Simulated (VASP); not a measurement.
The system is ErO3H3 (Er(OH)3), in a box.

```
CELL_PARAMETERS angstrom
13.50000 0.00000 0.00000
0.00000 14.19000 0.00000
0.00000 0.00000 9.04000
ATOMIC_POSITIONS crystal
Er 0.44433 0.50002 0.49779
O 0.59480 0.50002 0.50032
O 0.36909 0.62400 0.50032
O 0.36909 0.37604 0.50032
H 0.66631 0.50002 0.50250
H 0.33333 0.68292 0.50250
H 0.33333 0.31712 0.50250
```

Base run:

| Item | Value |
| --- | --- |
| Program | VASP 6.6.1 |
| Functional | PBE |
| Potentials or basis | VASP PAW PBE potentials, release 64 (Er, O, H) |
| Cutoff | 520 eV |
| k mesh | 1 × 1 × 1 |
| Occupations | gaussian, width 0.01 eV |
| Spin | collinear spin, ferromagnetic start |
| Starting moments | [3.0, 0.0, 0.0, 0.0, 0.0, 0.0, 0.0] μB |

Its results: gap between the frontier levels 1.12 eV; net moment 3.00 μB per cell; site moments Er +2.81; O +0.04; H -0.00 μB; largest force 0.182 eV/Å.

Question: The run is repeated on the same cell with these changes: hubbard terms from none to Er f U = 5.0 eV. What comes out?

Answer: Gap between the frontier levels 3.24 eV; net moment 3.00 μB per cell; site moments Er +2.94; O +0.01; H -0.00 μB; largest force 0.106 eV/Å.

The U term pushes filled and empty states of the shell apart.

Caveats: the magnetic or orbital state may not be the lowest; spin-orbit coupling is left out, which moves the levels of the heavy elements; without U or exact exchange the f levels are misplaced, which can close gaps and shift moments and volumes (some runs).

Wall time of the runs with 7 atoms in the input: PBE single point, 16 min; PBE+U single point, 22 min. They ran on one MPI rank of Intel Xeon Platinum 8259CL (Skylake/Cascade Lake). Launch command: `mpirun -np 1 vasp_gam > vasp.out`. This isn't a like-for-like benchmark. The hosts were shared with other jobs.
